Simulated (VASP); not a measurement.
# VN: single point with PBEsol

VN, a slab with vacuum:

```
CELL_PARAMETERS angstrom
2.87993 0.00000 0.00000
0.00000 2.87993 0.00000
0.00000 0.00000 25.18210
ATOMIC_POSITIONS crystal
V 0.50000 0.50000 0.30238
V 0.00000 0.00000 0.37489
V 0.50000 0.50000 0.46301
V 0.00000 0.00000 0.53699
V 0.50000 0.50000 0.62511
V 0.00000 0.00000 0.69762
N 0.00000 0.00000 0.29168
N 0.50000 0.50000 0.37836
N 0.00000 0.00000 0.45746
N 0.50000 0.50000 0.54254
N 0.00000 0.00000 0.62164
N 0.50000 0.50000 0.70832
```

* Program: VASP 6.6.1
* Task: single point
* Functional: PBEsol
* Potentials or basis: VASP PAW PBE potentials, release 64 (V_sv, N)
* Cutoff: 520 eV
* k mesh: 12 × 12 × 1
* Occupations: gaussian, width 0.1 eV
* Spin: no spin polarisation

* Largest force: 0.070 eV/Å
* Band gap on the k mesh: zero (bands 54 and 55 overlap by 1.82 eV)

Forces on the atoms (eV/Å):
```
V    0.000  0.000 -0.070
V    0.000  0.000  0.028
V    0.000  0.000 -0.025
V    0.000  0.000  0.025
V    0.000  0.000 -0.028
V    0.000  0.000  0.070
N    0.000  0.000 -0.014
N    0.000  0.000  0.020
N    0.000  0.000 -0.009
N    0.000  0.000  0.009
N    0.000  0.000 -0.020
N    0.000  0.000  0.014
```

Levels at points of the mesh, in eV from the Fermi level:
| k point | band 52 | band 53 | band 54 | band 55 | band 56 | band 57 |
| --- | --- | --- | --- | --- | --- | --- |
| (0.00, 0.00, 0.00) | -2.22 | -1.75 | -1.54 | -1.29 | -1.29 | -0.43 |
| (0.50, 0.00, 0.00) | 0.28 | 0.53 | 0.53 | 0.67 | 0.67 | 0.74 |
| (0.50, 0.50, 0.00) | -2.03 | -1.04 | -1.04 | 0.74 | 0.74 | 1.36 |

Wall time 36 min on 1 thread of Intel Xeon 8259CL (shared host), peak memory 0.45 GiB.

Caveat: the PAW data sets were made with another functional, which shifts forces and pressure a little; the run has no spin polarisation. With open d or f shells a metallic result of PBEsol can be an artefact of self-interaction; +U or a hybrid may open a gap.
